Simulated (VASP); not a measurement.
The system is Cd2TeO3.

```xyz
6
Lattice="4.0584 0.0000 0.0000 -2.0292 3.5147 0.0000 0.0000 0.0000 8.0626" Properties=species:S:1:pos:R:3 pbc="T T T"
Cd    0.0000    0.0000    1.9759
Cd    0.0000    0.0000    6.0867
Te    0.0000    2.3431    0.0000
O     0.0000    2.3431    4.0313
O     2.0292    1.1716    0.0000
O     2.0292    1.1716    4.0313
```

The cell was generated, and may not be a known phase.

| Quantity | Value |
| --- | --- |
| Program | VASP 6.6.1 |
| Task | relaxation of cell and atoms |
| Functional | PBE |
| Potentials or basis | VASP PAW PBE potentials, release 64 (Cd, Te, O) |
| Cutoff | 600 eV |
| k mesh | 6 × 6 × 2 |
| Occupations | gaussian, width 0.1 eV |
| Spin | no spin polarisation |

At the start: pressure -6.4 GPa; volume 19.17 Å³/atom.

How do energy, volume and symmetry change on relaxing?

Over 18 steps the energy falls by 357.0 meV/atom and the volume is 16.45 Å³/atom (-14.2 %); space group P-6m2 (No. 187, to 0.1 Å) before and after.

The path:
```csv
step,energy change (eV),largest force (eV/Å),pressure (GPa),volume (Å³)
1,0.0000,1.9532,-6.43,115.00
2,-0.7592,2.2998,-1.92,102.66
3,-1.0685,2.5059,11.73,86.92
4,-1.1045,2.5188,7.23,90.59
5,-1.5462,1.8615,6.88,89.36
6,-1.0831,4.0360,15.53,85.57
7,-1.7232,1.2986,7.36,88.43
8,-1.7752,0.0644,9.22,87.19
9,-1.7944,0.4473,8.42,87.62
10,-1.9863,0.4606,1.68,93.30
11,-2.0036,0.4738,-0.82,96.01
12,-2.0434,0.4186,-0.69,96.33
13,-2.1223,0.2248,-0.01,97.18
14,-2.0759,0.2592,2.58,98.52
15,-2.1392,0.0419,0.71,97.68
16,-2.1413,0.0427,-0.33,99.08
17,-2.1416,0.0428,-0.07,98.72
18,-2.1418,0.0121,-0.03,98.72
```

Final structure:
```yaml
crystal:
  lattice:
    - [3.83878, 0.00000, 0.00000]
    - [-1.91939, 3.32448, 0.00000]
    - [0.00000, 0.00000, 7.73519]
  atoms:
    - { symbol: Cd, position: [0.00000, 0.00000, 0.31969] }
    - { symbol: Cd, position: [0.00000, 0.00000, 0.68031] }
    - { symbol: Te, position: [0.33333, 0.66667, 0.00000] }
    - { symbol: O, position: [0.33333, 0.66667, 0.50000] }
    - { symbol: O, position: [0.66667, 0.33333, 0.00000] }
    - { symbol: O, position: [0.66667, 0.33333, 0.50000] }
```

Caveat: the k points lie up to 0.41 Å⁻¹ apart in the final cell.

The PBE cell relaxation behind this (6 atoms in its input) took 30 min on one MPI rank of Intel Xeon 8259CL. The command was `mpirun -np 1 vasp_std > vasp.out`. The host was shared, so the time is rough.
